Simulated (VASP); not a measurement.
A run of VASP 6.6.1:

Contents of INCAR:

```
SYSTEM = CdF2
PREC     = Accurate       ! precision mode
ENCUT    = 520            ! plane-wave cutoff, eV
EDIFF    = 1E-7           ! SCF threshold, eV
ISMEAR   = -1             ! smearing method
SIGMA    = 0.05           ! smearing width, eV
LREAL    = .FALSE.        ! projectors in reciprocal space
LASPH    = .TRUE.         ! aspherical terms in the spheres
NELM     = 60             ! most SCF steps
ALGO     = Normal         ! electronic algorithm
ISIF     = 2              ! what is computed and relaxed
LWAVE    = .FALSE.        ! write WAVECAR
LCHARG   = .TRUE.         ! write CHGCAR
GGA      = PS             ! functional
LELF     = .TRUE.         ! ELF
LVHAR    = .TRUE.       
NBANDS   = 64             ! bands
```

Contents of KPOINTS:

```
Automatic mesh
0
G
  4 4 4
  0 0 0
```

File POSCAR:

```
CdF2
1.0
   -2.1678786892      2.1432198483      5.5726099021
    2.1453956578     -2.1696198507      5.5740705711
    4.3338828478      4.3373098714    -11.1658037540
Cd F
4 8
Direct
    0.7557973244      0.2506936877      0.2533979883
    0.0025905217      0.0034632102      0.0031821110
    0.7557551724      0.2507367488      0.7533981330
    0.0025791687      0.0034209191      0.5031835274
    0.5511438328      0.0517300552      0.2537690016
    0.8041350935      0.7991587947      0.0039637501
    0.2072360727      0.2022455508      0.0027144300
    0.9544191378      0.4550134949      0.2527043453
    0.5511544846      0.0523674204      0.7540863226
    0.8043446066      0.7991372703      0.5040919715
    0.2071912465      0.2019658750      0.5025893045
    0.9538069522      0.4550048595      0.7523930044
```

Potentials or basis: VASP PAW PBE potentials, release 64 (Cd, F).

Command:

```console
$ cat potpaw_PBE.64/Cd/POTCAR potpaw_PBE.64/F/POTCAR > POTCAR
$ mpirun -np 1 vasp_std > vasp.out
```

Hardware: 1 thread of Intel Xeon 8481C, on a shared host.

How long does it take, and how much memory?

Wall time 20 min on 1 thread of Intel Xeon 8481C (shared host), peak memory 0.67 GiB. Counts: scf iterations 15, k points 36.
